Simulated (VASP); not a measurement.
# Cs in VASP: single point with revPBE

Aim: the single point of Cs with revPBE.

Everything below comes from runs of VASP 6.6.1. Logs are shortened: lines on timing, memory, paths and dates and some standing lists are left out, and cuts for length are marked.

### Step 1. The cell of the first run

The cell holds a single atom in a box, 1 atom: a = 14.000 Å, b = 14.400 Å, c = 14.800 Å, α = 90.00°, β = 90.00°, γ = 90.00°.

### Step 2. Single point, revPBE, collinear spin

Input file INCAR:

```
SYSTEM = Cs
ALGO = Normal
EDIFF = 1E-6
ENCUT = 400
GGA = RE
GGA_COMPAT = .FALSE.
ISIF = 2
ISMEAR = -1
ISPIN = 2
ISYM = 0
LASPH = .TRUE.
LCHARG = .FALSE.
LORBIT = 11
LREAL = .FALSE.
LWAVE = .FALSE.
MAGMOM = 1
NBANDS = 14
NELM = 200
PREC = Accurate
SIGMA = 0.01
```

Input file KPOINTS:

```
k-points
0
G
  1 1 1
  0 0 0
```

Input file POSCAR:

```
Cs
1.0
   14.0000000000      0.0000000000      0.0000000000
    0.0000000000     14.4000000000      0.0000000000
    0.0000000000      0.0000000000     14.8000000000
Cs
1
Direct
    0.5000000000      0.5000000000      0.5000000000
```

Potentials or basis: VASP PAW PBE potentials, release 64 (Cs_sv).

On the command line:

```
$ cat potpaw_PBE.64/Cs_sv/POTCAR > POTCAR
$ mpirun -np 1 vasp_gam > vasp.out
```

OUTCAR:

```text
SYSTEM = Cs
   EDIFF = 1E-6
   ENCUT = 400
   GGA = RE
   ISIF = 2
   ISMEAR = -1
   ISPIN = 2
   ISYM = 0
   LASPH = .TRUE.
   LORBIT = 11
   LREAL = .FALSE.
   NELM = 200
   PREC = Accurate

 ion  position               nearest neighbor table
   1  0.500  0.500  0.500-

IMPORTANT INFORMATION: All symmetrisations will be switched off!
NOSYMM: (Re-)initialisation of all symmetry stuff for point group C_1.

----------------------------------------------------------------------------------------

                                     Primitive cell

  volume of cell :    2983.6800

  direct lattice vectors                    reciprocal lattice vectors
    14.000000000  0.000000000  0.000000000     0.071428571  0.000000000  0.000000000
     0.000000000 14.400000000  0.000000000     0.000000000  0.069444444  0.000000000
     0.000000000  0.000000000 14.800000000     0.000000000  0.000000000  0.067567568

  length of vectors
    14.000000000 14.400000000 14.800000000     0.071428571  0.069444444  0.067567568

  position of ions in fractional coordinates (direct lattice)
     0.500000000  0.500000000  0.500000000

  ion indices of the primitive-cell ions
   primitive index   ion index
                 1           1

----------------------------------------------------------------------------------------

 KPOINTS: k-points

Automatic generation of k-mesh.
 Grid dimensions read from file:
 generate k-points for:    1    1    1

 Generating k-lattice:

  Cartesian coordinates                     Fractional coordinates (reciprocal lattice)
     0.071428571  0.000000000  0.000000000     1.000000000  0.000000000  0.000000000
     0.000000000  0.069444444  0.000000000     0.000000000  1.000000000  0.000000000
     0.000000000  0.000000000  0.067567568     0.000000000  0.000000000  1.000000000

  Length of vectors
     0.071428571  0.069444444  0.067567568

  Shift w.r.t. Gamma in fractional coordinates (k-lattice)
     0.000000000  0.000000000  0.000000000

 Subroutine IBZKPT returns following result:
 ===========================================

 Found      1 irreducible k-points:

 Following reciprocal coordinates:
            Coordinates               Weight
  0.000000  0.000000  0.000000      1.000000
   k-points           NKPTS =      1   k-points in BZ     NKDIM =      1   number of bands    NBANDS=     14
   number of dos      NEDOS =    301   number of ions     NIONS =      1
   total plane-waves  NPLWV = 903168
   dimension x,y,z NGX =    96 NGY =   96 NGZ =   98
   dimension x,y,z NGXF=   192 NGYF=  192 NGZF=  196
   ions per type =               1
   NGX,Y,Z   is equivalent  to a cutoff of  11.40, 11.08, 11.01 a.u.
   NGXF,Y,Z  is equivalent  to a cutoff of  22.80, 22.17, 22.02 a.u.
 SYSTEM =  Cs
   PREC   = accura    normal or accurate (medium, high low for compatibility)
   ISTART =      0    job   : 0-new  1-cont  2-samecut
   ICHARG =      2    charge: 1-file 2-atom 10-const
   ISPIN  =      2    spin polarized calculation?
   LNONCOLLINEAR =      F non collinear calculations
   LSORBIT =      F    spin-orbit coupling
   LASPH  =      T    aspherical Exc in radial PAW
   ENCUT  =  400.0 eV  29.40 Ry    5.42 a.u.  22.83 23.48 24.14*2*pi/ulx,y,z
   NELM   =    200;   NELMIN=  2; NELMDL= -5     # of ELM steps
   EDIFF  = 0.1E-05   stopping-criterion for ELM
   LREAL  =      F    real-space projection
   EDIFFG = 0.1E-04   stopping-criterion for IOM
   NSW    =      0    number of steps for IOM
   IBRION =     -1    ionic relax: 0-MD 1-quasi-New 2-CG
   NFREE  =      0    steps in history (QN), initial steepest desc. (CG)
   ISIF   =      2    stress and relaxation
   ISYM   =      0    0-nonsym 1-usesym 2-fastsym
   POTIM  = 0.5000    time-step for ionic-motion
   TEBEG  =    0.0;   TEEND  =   0.0 temperature during run
   PSTRESS=    0.0 pullay stress
   NELECT =       9.0000    total number of electrons
   NUPDOWN=      -1.0000    fix difference up-down
   EMIN   =  10.00;   EMAX   =-10.00  energy-range for DOS
   EFERMI =   0.00;   METHOD = LEGACY
   ISMEAR =    -1;   SIGMA  =   0.01  broadening in eV -4-tet -1-fermi 0-gaus
   EFERMI_NEDOS =   21; number of points for ismear=-14 and -15
   IALGO  =     38    algorithm
   IMIX   =      4    mixing-type and parameters
     AMIX     =   0.40;   BMIX     =  1.00
     AMIX_MAG =   1.60;   BMIX_MAG =  1.00
  volume/ion in A,a.u.               =    2983.68     20134.87
  Fermi-wavevector in a.u.,A,eV,Ry     =   0.236540  0.446996  0.761263  0.055951
  Thomas-Fermi vector in A             =   1.037066
   LORBIT       =     11    0 simple, 1 ext, 2 COOP (PROOUT), +10 PAW based schemes
   GGA     = RE    functional components
   LHFCALC =     F    Hartree Fock is set to
   AEXX    =    0.0000 exact exchange contribution
   IVDW    =     0    specifies the selected vdW correction
   LEPSILON=     F    determine dielectric tensor
   LRPA    =     F    only Hartree local field effects (RPA)
 spin polarized calculation
  energy-cutoff  :      400.00
  volume of cell :     2983.68
 maximum number of plane-waves:     27122
 NGX is ok and might be reduce to    90

 number of electron       8.9999999 magnetization       1.0000000

 Free energy of the ion-electron system (eV)
  ---------------------------------------------------
  ext. energy  EPLUGINS =         0.00000000
  ---------------------------------------------------
  free energy    TOTEN  =        -0.14074788 eV

  energy without entropy =       -0.14074788  energy(sigma->0) =       -0.14074788

 E-fermi :  -1.8380     XC(G=0):  -0.6189

 val. band max:       -2.1125490143   @ k =   0.0000   0.0000   0.0000
 cond. band min:      -1.5077261926   @ k =   0.0000   0.0000   0.0000
 fundamental gap:      0.6048228217
 Fermi energy:        -1.8380108487

 spin component 1

 k-point     1 :       0.0000    0.0000    0.0000
  band No.  band energies     occupation
      1     -26.5713      1.00000
      2     -13.3905      1.00000
      3     -13.3903      1.00000
      4     -13.3900      1.00000
      5      -2.1125      1.00000
      6      -0.7120      0.00000
      7      -0.7022      0.00000
      8      -0.6909      0.00000
      9      -0.4252      0.00000
     10      -0.4209      0.00000
     11      -0.3447      0.00000
     12      -0.3421      0.00000
     13      -0.3401      0.00000
     14      -0.3128      0.00000
 Fermi energy:        -1.8380108487

 spin component 2

 k-point     1 :       0.0000    0.0000    0.0000
  band No.  band energies     occupation
      1     -26.5334      1.00000
      2     -13.3148      1.00000
      3     -13.3145      1.00000
      4     -13.3141      1.00000
      5      -1.5077      0.00000
      6       0.1518      0.00000
      7       0.1579      0.00000
      8       0.1635      0.00000
      9       0.1682      0.00000
     10       0.1733      0.00000
     11       0.2030      0.00000
     12       0.2032      0.00000
     13       0.2032      0.00000
     14       0.2574      0.00000

------------------------ aborting loop because EDIFF is reached ----------------------------------------

  FORCE on cell =-STRESS in cart. coord.  units (eV):
  Direction    XX          YY          ZZ          XY          YZ          ZX
  --------------------------------------------------------------------------------------
  -------------------------------------------------------------------------------------
  Total       -0.0387353     -0.0310048     -0.0259747     -0.0000000     -0.0000001      0.0000000
  in kB       -0.0208001     -0.0166490     -0.0139479     -0.0000000     -0.0000000      0.0000000
  external PRESSURE =      -0.0171323 kB  Pullay stress =       0.0000000 kB

 VOLUME and BASIS-vectors are now :
 -----------------------------------------------------------------------------
  energy-cutoff  :      400.00
  volume of cell :     2983.68
      direct lattice vectors                 reciprocal lattice vectors
    14.000000000  0.000000000  0.000000000     0.071428571  0.000000000  0.000000000
     0.000000000 14.400000000  0.000000000     0.000000000  0.069444444  0.000000000
     0.000000000  0.000000000 14.800000000     0.000000000  0.000000000  0.067567568

 POSITION                                       TOTAL-FORCE (eV/Angst)
 -----------------------------------------------------------------------------------
      7.00000      7.20000      7.40000        -0.000000      0.000000     -0.000000
 -----------------------------------------------------------------------------------
    total drift:                               -0.000000      0.000000     -0.000000

  FREE ENERGIE OF THE ION-ELECTRON SYSTEM (eV)
  ---------------------------------------------------
  free  energy   TOTEN  =        -0.1407478836 eV

  energy  without entropy=       -0.1407478836  energy(sigma->0) =       -0.14074788

 total charge

# of ion       s       p       d       tot
------------------------------------------
    1        1.869   4.690   0.000   6.558

 magnetization (x)

# of ion       s       p       d       tot
------------------------------------------
    1        0.034  -0.014   0.000   0.019
```

Run time: 5.8 min. Hardware: 1 thread of Intel Xeon 8481C, shared host; peak memory 2 GiB.

What came out:

- Free energy: -0.1407 eV
- Pressure: 0.0 GPa
- Band gap on the k mesh: 0.60 eV
- Net moment: 1.00 μB per cell
- Valence electrons inside the program's atomic spheres: Cs 6.56

Levels at points of the mesh, in eV from the valence-band top:
Spin up:
```
           k point  band 2  band 3  band 4  band 5  band 6  band 7  band 8  band 9
(0.00, 0.00, 0.00)  -11.28  -11.28  -11.28    0.00    1.40    1.41    1.42    1.69
```
Spin down:
```csv
k point,band 1,band 2,band 3,band 4,band 5,band 6,band 7,band 8,band 9
"(0.00, 0.00, 0.00)",-24.42,-11.20,-11.20,-11.20,0.60,2.26,2.27,2.28,2.28
```

Caveat: the PAW data sets were made with another functional, which shifts forces and pressure a little; spin-orbit coupling is left out, which moves the levels of the heavy elements.
